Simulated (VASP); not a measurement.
Write the native input for VASP 6.6.1 that does the following.

```
Task                   : relaxation of cell and atoms
Functional             : PBEsol
Potentials or basis    : VASP PAW PBE potentials, release 64 (C)
Cutoff                 : 600 eV
k mesh                 : 26 × 26 × 14
Occupations            : fermi-dirac, width 0.08 eV
Spin                   : no spin polarisation
Target pressure        : 390 GPa
Dipole correction      : no
Further INCAR settings : ALGO = Normal; EDIFF = 1e-07; IBRION = 2; EDIFFG = -0.005; NSW = 32; ISIF = 3
```

The structure of C lies in POSCAR:

```
C
1.0
    1.5155382236      0.0000000000      0.0000000000
   -0.7577691118      1.3124946020      0.0000000000
    0.0000000000      0.0000000000      3.5634646379
C
2
Direct
    0.3333333333      0.6666666667      0.2500000000
    0.6666666667      0.3333333333      0.7500000000
```

The input as run:

INCAR

```
SYSTEM = C
  ALGO = Normal
  EDIFF = 1E-7
  EDIFFG = -0.005
  ENCUT = 600
  GGA = PS
  GGA_COMPAT = .FALSE.
  IBRION = 2
  ISIF = 3
  ISMEAR = -1
  LASPH = .TRUE.
  LCHARG = .FALSE.
  LREAL = .FALSE.
  LWAVE = .FALSE.
  NELM = 120
  NELMIN = 4
  NSW = 32
  PREC = Accurate
  PSTRESS = 3900.0
  SIGMA = 0.08
```

KPOINTS

```
k-points
0
G
  26 26 14
  0 0 0
```

Potentials or basis: VASP PAW PBE potentials, release 64 (C).

Command:

```console
$ cat potpaw_PBE.64/C/POTCAR > POTCAR
$ mpirun -np 1 vasp_std > vasp.out
```

Results of the run:

```json
{
  "Relaxed volume": "3.55 Å³/atom",
  "Relaxed cell": "a = 1.516 Å, b = 1.516 Å, c = 3.563 Å, α = 90.00°, β = 90.00°, γ = 120.00°",
  "Space group after relaxing (to 0.1 Å)": "P6_3/mmc (No. 194)",
  "Energy change on relaxing (the run minimises the enthalpy)": "-7.2 meV/atom",
  "Ionic steps": "4",
  "Pressure after relaxing": "390.0 GPa",
  "Band gap on the k mesh": "zero (bands 4 and 5 overlap by 8.58 eV)"
}
```

Caveat: the cell is relaxed towards a set pressure, so the run minimises the enthalpy, not the energy; the PAW data sets were made with another functional, which shifts forces and pressure a little.

It took 45 s on 1 thread of Intel Xeon 8481C, with other jobs on the host, peak memory 0.14 GiB.
